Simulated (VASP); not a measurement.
A run of VASP 6.6.1 is set up as follows.

The input INCAR:

```
SYSTEM = InSe2
  PREC = Accurate
  ENCUT = 520
  EDIFF = 1E-6
  ISMEAR = 0
  SIGMA = 0.15
  LREAL = .FALSE.
  LASPH = .TRUE.
  NELM = 80
  ALGO = Normal
  ISIF = 2
  LWAVE = .FALSE.
  LCHARG = .TRUE.
  GGA = PE
  LELF = .TRUE.
  LVHAR = .TRUE.
  NBANDS = 34
```

File KPOINTS:

```
regular mesh
0
G
  12 12 6
  0 0 0
```

POSCAR

```
InSe2
1.0
    3.7318975417      0.0000000000      0.0000000000
    0.0000000000      3.7318975417      0.0000000000
    0.0000000000      0.0000000000      8.9539321634
In Se
2 4
Direct
    0.0000000000      0.5000000000      0.7035851637
    0.5000000000      0.0000000000      0.2964148363
    0.0000000000      0.5000000000      0.3657877574
    0.5000000000      0.0000000000      0.6342122426
    0.0000000000      0.0000000000      0.0000000000
    0.5000000000      0.5000000000      0.0000000000
```

Potentials or basis: VASP PAW PBE potentials, release 64 (In_d, Se).

Run with:

```console
$ cat potpaw_PBE.64/In_d/POTCAR potpaw_PBE.64/Se/POTCAR > POTCAR
$ mpirun -np 1 vasp_std > vasp.out
```

Q: Predict the largest force.

A: 0.254 eV/Å.

Q: What does it give for the band gap on the k mesh?

A: Zero (bands 25 and 26 overlap by 2.63 eV).

Stress tensor (GPa, compression positive):
```
13.34  0.00  0.00
 0.00 13.34  0.00
 0.00  0.00  8.80
```

Caveat: the cell differs from its parent crystal (strain -0.040 along x and y, -0.080 along z); the cell stands under pressure; spin-orbit coupling is left out, which moves the levels of the heavy elements.

Cost: the PBE single point behind this (6 atoms in its input) took 6.8 min on one MPI rank of AMD EPYC 7R13 (Zen 3). The host was shared, so the time is rough.
